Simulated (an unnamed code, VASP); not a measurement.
**Two plane-wave programs on Ti**

```
Ti
1.0
     7.40364    0.02425   -0.11565
     0.02425    7.25849   -0.37642
    -0.11565   -0.37642    7.42211
Ti
22
Direct
  0.59757 0.05364 0.15101
  0.63437 0.83256 0.57745
  0.30975 0.47473 0.86565
  0.60774 0.30133 0.96130
  0.88313 0.82730 0.37162
  0.06271 0.92995 0.64751
  0.15819 0.56467 0.20325
  0.00069 0.52732 0.47091
  0.12052 0.82195 0.98038
  0.49320 0.75392 0.87009
  0.34112 0.65668 0.48069
  0.78428 0.53861 0.75577
  0.41661 0.11008 0.64137
  0.85957 0.17991 0.54829
  0.21264 0.18518 0.41306
  0.03616 0.34591 0.84309
  0.60512 0.57496 0.18971
  0.26205 0.18325 0.01473
  0.81295 0.99109 0.87907
  0.57092 0.36267 0.43268
  0.87009 0.21275 0.19958
  0.34901 0.86722 0.22749
```

Alike in both runs: task single point; functional PBE; k mesh 3 × 3 × 3; occupations fermi-dirac, width 0.181 eV; no spin polarisation.

|  | VASP | unnamed code |
| --- | --- | --- |
| version | VASP 6.6.1 | unnamed code |
| potentials or method | VASP PAW PBE potentials, release 64 (Ti_sv) | scalar-relativistic, plane waves, PAW |
| plane-wave cutoff (eV) | 520 | 420 |
| valence electrons in the cell | 264 | 264 |

The unnamed code gave:

- gap on the k mesh at the Fermi level (eV): none
- rms of the force components (eV/Å): 1.108

Problem. Which values does VASP return?

Solution. gap on the k mesh at the Fermi level (eV): none; rms of the force components (eV/Å): 1.119.

Atom by atom the forces differ by 0.022 eV/Å (rms over components). A gap of «none» marks a metal or a gap that the smearing closes. The functional is the same, so the differences come from potentials, cutoffs and numerics.

Run times:

- unnamed code: 122 s of wall time on 2 threads of an Arm Neoverse V1, started by `dft run input.yaml --threads 2 --pin off --max-ram 5120MiB --backend cpu --events-out ev --progress --plain --runs-dir out`.

Each time is that of a single run on a shared host, so it is rough. A run may also have computed things that aren't shown. The unnamed code was a development build.
